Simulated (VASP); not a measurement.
# PaGe (Fm-3m) in VASP: single point with PBEsol

Aim: the single point of PaGe with PBEsol.

Program: VASP 6.6.1. These are calculated values, not measurements. Logs are shortened: lines on timing, memory, paths and dates and some standing lists are left out, and cuts for length are marked.

## (1) The cell of the first run

The structure is cubic, space group Fm-3m (No. 225). The conventional cell has a = 5.778 Å, b = 5.778 Å, c = 5.778 Å, α = 90.00°, β = 90.00°, γ = 90.00°. Pa (site symmetry m-3m) has 6 Ge at 2.89 Å within 3.8 Å. Ge (site symmetry m-3m) has 6 Pa at 2.89 Å within 3.8 Å.

## (2) Single point, PBEsol, collinear spin

POSCAR reads:

```
PaGe
1.0
    0.0000000000      2.8888411184      2.8888411184
    2.8888411184      0.0000000000      2.8888411184
    2.8888411184      2.8888411184      0.0000000000
Pa Ge
1 1
Direct
    0.5000000000      0.5000000000      0.5000000000
    0.0000000000      0.0000000000      0.0000000000
```

INCAR.step1 reads:

```
ALGO = Normal
EDIFF = 1E-7
ENCUT = 520
GGA = PS
ISIF = 2
ISMEAR = 0
ISPIN = 2
LASPH = True
LCHARG = True
LMAXMIX = 6
LREAL = False
LWAVE = False
MAGMOM = 0.05 0
NBANDS = 24
NELM = 150
PREC = Accurate
SIGMA = 0.05
```

KPOINTS.step1 reads:

```
k-points
0
Gamma
  10 10 10
```

INCAR.step2 reads:

```
ALGO = Normal
EDIFF = 1E-7
ENCUT = 520
GGA = PS
ICHARG = 11
ISIF = 2
ISMEAR = -5
ISPIN = 2
LASPH = True
LCHARG = False
LMAXMIX = 6
LORBIT = 11
LREAL = False
LWAVE = False
MAGMOM = 0.05 0
NBANDS = 24
NEDOS = 2001
NELM = 150
PREC = Accurate
SIGMA = 0.05
```

KPOINTS.step2 reads:

```
k-points
0
Gamma
  15 15 15
```

Potentials or basis: VASP PAW PBE potentials, release 64 (Pa, Ge_d).

Launch:

```sh
cat potpaw_PBE.64/Pa/POTCAR potpaw_PBE.64/Ge_d/POTCAR > POTCAR
cp INCAR.step1 INCAR
cp KPOINTS.step1 KPOINTS
mpirun -np 1 vasp_std > vasp.out
cp INCAR.step2 INCAR
cp KPOINTS.step2 KPOINTS
mpirun -np 1 vasp_std > vasp.out
```

OUTCAR:

```text
EDIFF = 1E-7
   ENCUT = 520
   GGA = PS
   ICHARG = 11
   ISIF = 2
   ISMEAR = -5
   ISPIN = 2
   LASPH = True
   LORBIT = 11
   LREAL = False
   NELM = 150
   PREC = Accurate

 ion  position               nearest neighbor table
   1  0.500  0.500  0.500-   2 2.89   2 2.89   2 2.89   2 2.89   2 2.89   2 2.89
   2  0.000  0.000  0.000-   1 2.89   1 2.89   1 2.89   1 2.89   1 2.89   1 2.89

  LATTYP: Found a face centered cubic cell.
 ALAT       =     5.7776822368

  Lattice vectors:

 A1 = (   0.0000000000,   2.8888411184,   2.8888411184)
 A2 = (   2.8888411184,   0.0000000000,   2.8888411184)
 A3 = (   2.8888411184,   2.8888411184,   0.0000000000)

Analysis of symmetry for initial positions (statically):
=====================================================================
 Subroutine PRICEL returns:
 Original cell was already a primitive cell.

 Routine SETGRP: Setting up the symmetry group for a
 face centered cubic supercell.

 Subroutine GETGRP returns: Found 48 space group operations
 (whereof 48 operations were pure point group operations)
 out of a pool of 48 trial point group operations.

The static configuration has the point symmetry O_h .

Analysis of symmetry for dynamics (positions and initial velocities):
=====================================================================
 Subroutine PRICEL returns:
 Original cell was already a primitive cell.

 Routine SETGRP: Setting up the symmetry group for a
 face centered cubic supercell.

 Subroutine GETGRP returns: Found 48 space group operations
 (whereof 48 operations were pure point group operations)
 out of a pool of 48 trial point group operations.

The dynamic configuration has the point symmetry O_h .

Analysis of structural, dynamic, and magnetic symmetry:
=====================================================================
 Subroutine PRICEL returns:
 Original cell was already a primitive cell.

 Routine SETGRP: Setting up the symmetry group for a
 face centered cubic supercell.

 Subroutine GETGRP returns: Found 48 space group operations
 (whereof 48 operations were pure point group operations)
 out of a pool of 48 trial point group operations.

The overall configuration has the point symmetry O_h .

 Subroutine INISYM returns: Found 48 space group operations
 (whereof 48 operations are pure point group operations),
 and found     1 'primitive' translations

----------------------------------------------------------------------------------------

                                     Primitive cell

  volume of cell :      48.2171

  direct lattice vectors                    reciprocal lattice vectors
     0.000000000  2.888841118  2.888841118    -0.173079785  0.173079785  0.173079785
     2.888841118  0.000000000  2.888841118     0.173079785 -0.173079785  0.173079785
     2.888841118  2.888841118  0.000000000     0.173079785  0.173079785 -0.173079785

  length of vectors
     4.085438289  4.085438289  4.085438289     0.299782982  0.299782982  0.299782982

  position of ions in fractional coordinates (direct lattice)
     0.500000000  0.500000000  0.500000000
     0.000000000  0.000000000  0.000000000

  ion indices of the primitive-cell ions
   primitive index   ion index
                 1           1
                 2           2

----------------------------------------------------------------------------------------

 KPOINTS: k-points

Automatic generation of k-mesh.
 Grid dimensions read from file:
 generate k-points for:   15   15   15

 Generating k-lattice:

  Cartesian coordinates                     Fractional coordinates (reciprocal lattice)
    -0.011538652  0.011538652  0.011538652     0.066666667  0.000000000  0.000000000
     0.011538652 -0.011538652  0.011538652     0.000000000  0.066666667  0.000000000
     0.011538652  0.011538652 -0.011538652     0.000000000  0.000000000  0.066666667

  Length of vectors
     0.019985532  0.019985532  0.019985532

  Shift w.r.t. Gamma in fractional coordinates (k-lattice)
     0.000000000  0.000000000  0.000000000

 TETIRR: Found    484 inequivalent tetrahedra from    20250

 Subroutine IBZKPT returns following result:
 ===========================================

 Found    120 irreducible k-points:

 Following reciprocal coordinates:
            Coordinates               Weight
  0.000000  0.000000  0.000000      1.000000
  0.066667  0.000000  0.000000      8.000000
  0.133333  0.000000  0.000000      8.000000
  0.200000  0.000000  0.000000      8.000000
  0.266667  0.000000  0.000000      8.000000
  0.333333  0.000000  0.000000      8.000000
[... 16 lines left out ...]
  0.133333  0.133333  0.000000      6.000000
  0.200000  0.133333  0.000000     24.000000
 [... further k-points ...]
   k-points           NKPTS =    120   k-points in BZ     NKDIM =    120   number of bands    NBANDS=     24
   number of dos      NEDOS =   2001   number of ions     NIONS =      2
   total plane-waves  NPLWV =  27000
   dimension x,y,z NGX =    30 NGY =   30 NGZ =   30
   dimension x,y,z NGXF=    60 NGYF=   60 NGZF=   60
   ions per type =               1   1
   NGX,Y,Z   is equivalent  to a cutoff of  12.21, 12.21, 12.21 a.u.
   NGXF,Y,Z  is equivalent  to a cutoff of  24.42, 24.42, 24.42 a.u.
 SYSTEM =  unknown system
   PREC   = accura    normal or accurate (medium, high low for compatibility)
   ISTART =      0    job   : 0-new  1-cont  2-samecut
   ICHARG =     11    charge: 1-file 2-atom 10-const
   ISPIN  =      2    spin polarized calculation?
   LNONCOLLINEAR =      F non collinear calculations
   LSORBIT =      F    spin-orbit coupling
   LASPH  =      T    aspherical Exc in radial PAW
   ENCUT  =  520.0 eV  38.22 Ry    6.18 a.u.   7.60  7.60  7.60*2*pi/ulx,y,z
   NELM   =    150;   NELMIN=  2; NELMDL=  0     # of ELM steps
   EDIFF  = 0.1E-06   stopping-criterion for ELM
   LREAL  =      F    real-space projection
   EDIFFG = 0.1E-05   stopping-criterion for IOM
   NSW    =      0    number of steps for IOM
   IBRION =     -1    ionic relax: 0-MD 1-quasi-New 2-CG
   NFREE  =      0    steps in history (QN), initial steepest desc. (CG)
   ISIF   =      2    stress and relaxation
   ISYM   =      2    0-nonsym 1-usesym 2-fastsym
   POTIM  = 0.5000    time-step for ionic-motion
   TEBEG  =    0.0;   TEEND  =   0.0 temperature during run
   PSTRESS=    0.0 pullay stress
   NELECT =      27.0000    total number of electrons
   NUPDOWN=      -1.0000    fix difference up-down
   EMIN   =  10.00;   EMAX   =-10.00  energy-range for DOS
   EFERMI =   0.00;   METHOD = LEGACY
   ISMEAR =    -5;   SIGMA  =   0.05  broadening in eV -4-tet -1-fermi 0-gaus
   EFERMI_NEDOS =   21; number of points for ismear=-14 and -15
   IALGO  =     38    algorithm
   IMIX   =      4    mixing-type and parameters
     AMIX     =   0.40;   BMIX     =  1.00
     AMIX_MAG =   1.60;   BMIX_MAG =  1.00
  volume/ion in A,a.u.               =      24.11       162.69
  Fermi-wavevector in a.u.,A,eV,Ry     =   1.349364  2.549928 24.773257  1.820783
  Thomas-Fermi vector in A             =   2.476957
   LORBIT       =     11    0 simple, 1 ext, 2 COOP (PROOUT), +10 PAW based schemes
   GGA     = PS    functional components
   LHFCALC =     F    Hartree Fock is set to
   AEXX    =    0.0000 exact exchange contribution
   IVDW    =     0    specifies the selected vdW correction
   LEPSILON=     F    determine dielectric tensor
   LRPA    =     F    only Hartree local field effects (RPA)
 spin polarized calculation
 Fermi weights with tetrahedron method with Bloechl corrections
  energy-cutoff  :      520.00
  volume of cell :       48.22
 maximum number of plane-waves:      1315

 number of electron      26.9999987 magnetization       0.0000069

 Free energy of the ion-electron system (eV)
  ---------------------------------------------------
  ext. energy  EPLUGINS =         0.00000000
  ---------------------------------------------------
  free energy    TOTEN  =       -15.99767794 eV

  energy without entropy =      -15.99767794  energy(sigma->0) =      -15.99767794

 E-fermi :   8.5688     XC(G=0): -11.3673

 val. band max:        8.5623669508   @ k =   0.1333   0.0000   0.0000
 cond. band min:       8.5656435512   @ k =   0.4667   0.2000   0.0667
 fundamental gap:      0.0032766005
 Fermi energy:         8.5688247732

 spin component 1

 k-point     1 :       0.0000    0.0000    0.0000
  band No.  band energies     occupation
      1     -33.6906      1.00000
      2     -14.7021      1.00000
      3     -14.7021      1.00000
      4     -14.6582      1.00000
      5     -14.6582      1.00000
      6     -14.6582      1.00000
[... 16 lines left out ...]
     23      13.1585      0.00000
     24      13.1585      0.00000
[... 598 lines left out ...]
      2     -14.7170      1.00000
      3     -14.7025      1.00000
      4     -14.6590      1.00000
      5     -14.6568      1.00000
      6     -14.6567      1.00000
[... 16 lines left out ...]
     23      13.1021      0.00000
     24      13.9277      0.00000

 [... further k-points ...]

 spin component 2

 k-point     1 :       0.0000    0.0000    0.0000
  band No.  band energies     occupation
      1     -33.6906      1.00000
      2     -14.7021      1.00000
      3     -14.7021      1.00000
      4     -14.6582      1.00000
      5     -14.6582      1.00000
      6     -14.6582      1.00000
[... 16 lines left out ...]
     23      13.1585      0.00000
     24      13.1585      0.00000
[... 598 lines left out ...]
      2     -14.7170      1.00000
      3     -14.7025      1.00000
      4     -14.6590      1.00000
      5     -14.6568      1.00000
      6     -14.6567      1.00000
[... 16 lines left out ...]
     23      13.1021      0.00000
     24      13.9278      0.00000

 [... further k-points ...]

------------------------ aborting loop because EDIFF is reached ----------------------------------------

  FORCE on cell =-STRESS in cart. coord.  units (eV):
  Direction    XX          YY          ZZ          XY          YZ          ZX
  --------------------------------------------------------------------------------------
  -------------------------------------------------------------------------------------
  Total       -0.1294379     -0.1294379     -0.1294379      0.0000000     -0.0000000      0.0000000
  in kB       -4.3010158     -4.3010158     -4.3010158      0.0000000     -0.0000000      0.0000000
  external PRESSURE =      -4.3010158 kB  Pullay stress =       0.0000000 kB

 VOLUME and BASIS-vectors are now :
 -----------------------------------------------------------------------------
  energy-cutoff  :      520.00
  volume of cell :       48.22
      direct lattice vectors                 reciprocal lattice vectors
     0.000000000  2.888841118  2.888841118    -0.173079785  0.173079785  0.173079785
     2.888841118  0.000000000  2.888841118     0.173079785 -0.173079785  0.173079785
     2.888841118  2.888841118  0.000000000     0.173079785  0.173079785 -0.173079785

 POSITION                                       TOTAL-FORCE (eV/Angst)
 -----------------------------------------------------------------------------------
      2.88884      2.88884      2.88884         0.000000     -0.000000      0.000000
      0.00000      0.00000      0.00000        -0.000000      0.000000     -0.000000
 -----------------------------------------------------------------------------------
    total drift:                               -0.000000      0.000000      0.000000

  FREE ENERGIE OF THE ION-ELECTRON SYSTEM (eV)
  ---------------------------------------------------
  free  energy   TOTEN  =       -15.9976779438 eV

  energy  without entropy=      -15.9976779438  energy(sigma->0) =      -15.99767794

 total charge

# of ion       s       p       d       f       tot
--------------------------------------------------
    1        2.161   5.940   1.318   1.120  10.539
    2        1.162   1.410  10.003   0.000  12.575
--------------------------------------------------
tot          3.323   7.350  11.321   1.120  23.115

 magnetization (x)

# of ion       s       p       d       f       tot
--------------------------------------------------
    1        0.000   0.000  -0.000   0.000   0.000
    2       -0.000  -0.000   0.000   0.000  -0.000
--------------------------------------------------
tot          0.000   0.000  -0.000   0.000   0.000
```

Run time: 4 min. Hardware: 1 thread of Intel Xeon Platinum 8375C at 2.90GHz (Ice Lake), shared host; peak memory 0.36 GiB.

Results:

```
Net moment                                            : 0.00 μB per cell
Valence electrons inside the program's atomic spheres : Pa 10.54; Ge 12.57
```

Caveat: the PAW data sets were made with another functional, which shifts forces and pressure a little; spin-orbit coupling is left out, which moves the levels of the heavy elements.
